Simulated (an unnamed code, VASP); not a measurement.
# One calculation of Ag, two programs

```
CELL_PARAMETERS angstrom
0.00000 2.07411 2.07411
2.07411 0.00000 2.07411
2.07411 2.07411 0.00000
ATOMIC_POSITIONS crystal
Ag 0.00000 0.00000 0.00000
```

Alike in both runs: functional PBE; k mesh 18 × 18 × 18; occupations gaussian, width 0.1 eV; no spin polarisation.

The unnamed code relaxed the structure, and its values are those at the end. VASP's run is a single point on that final structure, the one shown.

|  | VASP | unnamed code |
| --- | --- | --- |
| version | VASP 6.6.1 | unnamed code |
| potentials or method | VASP PAW PBE potentials, release 64 (Ag) | scalar-relativistic, plane waves, PAW |
| plane-wave cutoff (eV) | 500 | 420 |
| valence electrons in the cell | 11 | 19 |

```csv
,VASP,unnamed code,unnamed code less VASP
gap on the k mesh at the Fermi level (eV),none,none,-
pressure (GPa),-0.1,-0.1,+0.08
```

A gap of «none» marks a metal or a gap that the smearing closes. VASP's potentials hold 11 valence electrons a cell and the unnamed code's 19, so a difference there can come from the potentials and not from the codes.

Time and hardware:

- unnamed code: 4.1 s of wall time on 1 thread of an Intel Xeon Platinum 8488C (Sapphire Rapids), started by `dft run input.yaml --threads 1 --pin off --max-ram 2560MiB --backend cpu --events-out ev --progress --plain --runs-dir out`.

Each run was timed once on a host shared with other jobs, which can slow it. The unnamed code's time covers its whole relaxation, of 2 steps. The unnamed code was a development build. These times show the scale of the cost.
